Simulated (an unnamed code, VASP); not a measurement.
## Two plane-wave programs on C

File INCAR:

```
PREC     = Accurate       # precision mode
ENCUT    = 910            # plane-wave cutoff, eV
EDIFF    = 1E-6           # SCF threshold, eV
ISMEAR   = 0              # smearing method
SIGMA    = 0.05           # smearing width, eV
LREAL    = False          # projectors in reciprocal space
LASPH    = True           # aspherical terms in the spheres
NELM     = 120            # most SCF steps
ALGO     = Normal         # electronic algorithm
ISIF     = 2              # what is computed and relaxed
LWAVE    = False          # write WAVECAR
LCHARG   = False          # write CHGCAR
GGA      = CA             # functional
NBANDS   = 11             # bands
GGA_COMPAT= False
```

KPOINTS

```
regular mesh
0
Gamma
  12 12 12
```

POSCAR

```
C
1.0
    0.0000000000      1.7235554508      1.8086990901
    1.7235554508      0.0000000000      1.8086990901
    1.7235554508      1.7235554508      0.0000000000
C
2
Direct
    0.5000000000      0.5000000000      0.5000000000
    0.7500000000      0.7500000000      0.7500000000
```

Input for the unnamed code:

```yaml
crystal:
  lattice:
    - [0.0, 1.7235554508, 1.8086990901]
    - [1.7235554508, 0.0, 1.8086990901]
    - [1.7235554508, 1.7235554508, 0.0]
  atoms:
    - { symbol: C, position: [0.5, 0.5, 0.5] }
    - { symbol: C, position: [0.75, 0.75, 0.75] }
basis:
  ecutwfc: 520.0
kpoints:
  mp_grid: { grid: [12, 12, 12] }
hamiltonian:
  xc: lda
  pseudopotentials: { kind: paw, paw: { folder: soft_1 } }
scf:
  occupations: { method: gaussian, width: 0.05 }
output:
  forces: true
  stress: true
  eigenvalues: true
```

Alike in both runs: task single point; functional LDA; k mesh 12 × 12 × 12; occupations gaussian, width 0.05 eV; no spin polarisation.

```csv
,VASP,unnamed code
version,VASP 6.6.1,unnamed code
potentials or method,"VASP PAW LDA potentials, release 64 (C_h), cutoff 910 eV","scalar-relativistic, plane waves, PAW"
valence electrons in the cell,8,8
```

```tsv
	VASP	unnamed code	unnamed code less VASP
gap on the k mesh at the Fermi level (eV)	3.63	3.64	+0.006
least direct gap on the mesh (eV)	5.25	5.25	-0.003
```

LDA's correlation is that of Perdew and Zunger in VASP and of Perdew and Wang (1992) in the unnamed code.

Noted on VASP's run: the cutoff is short for stress, so the pressure is rough.

Time and hardware:

|  | unnamed code | VASP |
| --- | --- | --- |
| wall time | 1.1 s | not given |
| run on | 1 thread | 1 core |
| processor | Arm Neoverse V2 | Intel Xeon Platinum 8375C (Ice Lake) |
| launch command | `dft run input.yaml --threads 1 --pin off --max-ram 2048MiB --backend cpu --events-out ev --progress --plain --runs-dir out` | `mpirun -np 1 vasp_std > vasp.out` |

Each run was timed once on a host shared with other jobs, which can slow it. A run may also have computed things that aren't shown. The unnamed code was a development build. These times show the scale of the cost.
